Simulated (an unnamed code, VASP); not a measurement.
Ge in VASP and in the unnamed code

```
Ge
1.0
     0.00000    2.80048    2.82877
     2.80048    0.00000    2.82877
     2.80048    2.80048    0.00000
Ge
2
Direct
  0.50000 0.50000 0.50000
  0.75000 0.75000 0.75000
```

Change from the starting cell: equal xx and yy strain of -1 %, crystal datasets.

Alike in both runs: task electric field gradients; functional PBE; k mesh 10 × 10 × 10; occupations fermi-dirac, width 0.05 eV; no spin polarisation.

|  | VASP | unnamed code |
| --- | --- | --- |
| version | VASP 6.6.1 | unnamed code |
| potentials or method | VASP PAW PBE potentials, release 64 (Ge_d), cutoff 410 eV | all-electron PAW with datasets made for the crystal, scalar-relativistic |

|  | VASP | unnamed code | unnamed code less VASP |
| --- | --- | --- | --- |
| size of Vzz on the site where it differs most (V/Å²) | 0.2 | 0.3 | +0.10 |

The unnamed code ran all-electron here, and VASP with PAW potentials.

Time and hardware:

|  | VASP | unnamed code |
| --- | --- | --- |
| wall time | not given | 5.3 s |
| run on | 1 core | 1 thread |
| processor | Intel Xeon 8259CL | Arm Neoverse V2 |
| launch command | `mpirun -np 1 vasp_std > vasp.out` | `dft run input.yaml --threads 1 --pin off --max-ram 3072MiB --backend cpu --events-out ev --progress --plain --runs-dir out` |

Each run was timed once on a host shared with other jobs, which can slow it. A run may also have computed things that aren't shown. The unnamed code was a development build. These times show the scale of the cost.
